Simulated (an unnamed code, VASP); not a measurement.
# One calculation of Hf2Pd2Se2Br2O3, two programs

```
Hf Pd Se Br O
1.0
    -1.89227    2.67212   12.28423
     1.89227   -2.67212   12.28423
     1.89227    2.67212  -12.28423
Hf Pd Se Br O
2 2 2 2 3
Cartesian
  0.0000 0.0000 22.6263
  0.0000 0.0000 1.9421
  0.0000 0.0000 16.7881
  0.0000 0.0000 7.7803
  0.0000 2.6721 2.8934
  1.8923 0.0000 9.3908
  0.0000 0.0000 19.3256
  0.0000 0.0000 5.2429
  0.0000 2.6721 9.8571
  1.8923 0.0000 2.4271
  0.0000 0.0000 0.0000
```

Alike in both runs: functional BLYP; k mesh 6 × 6 × 6; occupations fermi-dirac, width 0.05 eV; no spin polarisation.

```csv
,VASP,unnamed code
version,VASP 6.6.1,unnamed code
potentials or method,"VASP PAW PBE potentials, release 64 (Hf_pv, Pd, Se, Br, O), cutoff 520 eV","all-electron LAPW, scalar-relativistic"
task,single point,band structure
```

```tsv
	VASP	unnamed code	unnamed code less VASP
gap on the k mesh at the Fermi level (eV)	none	none	-
pressure (GPa)	3.4	3.7	+0.28
traceless stress, the component that is largest in VASP (GPa)	-0.63	-0.84	-0.210
rms of the force components (eV/Å)	0.097	0.087	-0.0104
```

VASP's potentials were made for PBE, not for BLYP. Atom by atom the forces differ by 0.024 eV/Å (rms over components). A gap of «none» marks a metal or a gap that the smearing closes. The unnamed code ran all-electron here, and VASP with PAW potentials.

Neither program's run includes spin-orbit coupling. Noted on the unnamed code's run: the k mesh is thin for a metal, which can move the energy by tens of meV per atom.

Cost of the runs:

- unnamed code: 260 s of wall time on 8 threads of an Intel Xeon Platinum 8375C (Ice Lake), started by `dft run input.yaml --threads 8 --pin off --max-ram 24576MiB --backend cpu --events-out ev --progress --plain --runs-dir out`.

Each time is that of a single run on a host shared with other jobs, which can slow it. A time includes anything else that the run computed. The unnamed code was a development build. These times show the scale of the cost.
